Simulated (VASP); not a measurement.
Wanted: the native input for a VASP 6.6.1 run.

| Item | Value |
| --- | --- |
| Task | single point |
| Functional | PBEsol |
| Potentials or basis | VASP PAW PBE potentials, release 64 (Ti_sv, Co) |
| Cutoff | 520 eV |
| k mesh | 16 × 16 × 16 |
| Occupations | gaussian, width 0.15 eV |
| Spin | collinear spin, ferromagnetic start |
| Starting moments | [0.0, 0.4] μB |
| Dipole correction | no |
| Further INCAR settings | ALGO = Normal; EDIFF = 1e-06; NBANDS = 22 |

The structure of TiCo lies in POSCAR:

```
TiCo
1.0
    2.9861109900      0.0000000000      0.0000000000
    0.0000000000      2.9413193252      0.0000000000
    0.0000000000      0.0000000000      2.9861109900
Ti Co
1 1
Direct
    0.0000000000      0.0000000000      0.0000000000
    0.5000000000      0.5000000000      0.5000000000
```

This cell differs from its parent crystal: strain -0.0150 x Voigt [0, 1, 0, 0, 0, 0].

One way to write it, as run:

INCAR

```
SYSTEM = TiCo
PREC = Accurate
ENCUT = 520
EDIFF = 1E-6
ISMEAR = 0
SIGMA = 0.15
LREAL = .FALSE.
LASPH = .TRUE.
NELM = 150
ALGO = Normal
ISIF = 2
LWAVE = .FALSE.
LCHARG = .FALSE.
ISPIN = 2
MAGMOM = 0 0.4
LORBIT = 11
LMAXMIX = 4
GGA = PS
NBANDS = 22
```

KPOINTS

```
Automatic mesh
0
G
  16 16 16
  0 0 0
```

Potentials or basis: VASP PAW PBE potentials, release 64 (Ti_sv, Co).

Command:

```bash
$ cat potpaw_PBE.64/Ti_sv/POTCAR potpaw_PBE.64/Co/POTCAR > POTCAR
$ mpirun -np 1 vasp_std > vasp.out
```

Results of the run:

The pressure is -5.8 GPa and the net moment is 0.71 μB per cell. The site moments are Ti -0.02; Co +0.76 μB and the valence electrons inside the program's atomic spheres are Ti 10.31; Co 8.32.

Caveat: the cell differs from its parent crystal (strain -0.0150 x Voigt [0, 1, 0, 0, 0, 0]); the cell stands under tension; the PAW data sets were made with another functional, which shifts forces and pressure a little.

It took 14 min on 1 thread of Intel Xeon 8259CL, on a shared host, peak memory 0.45 GiB.
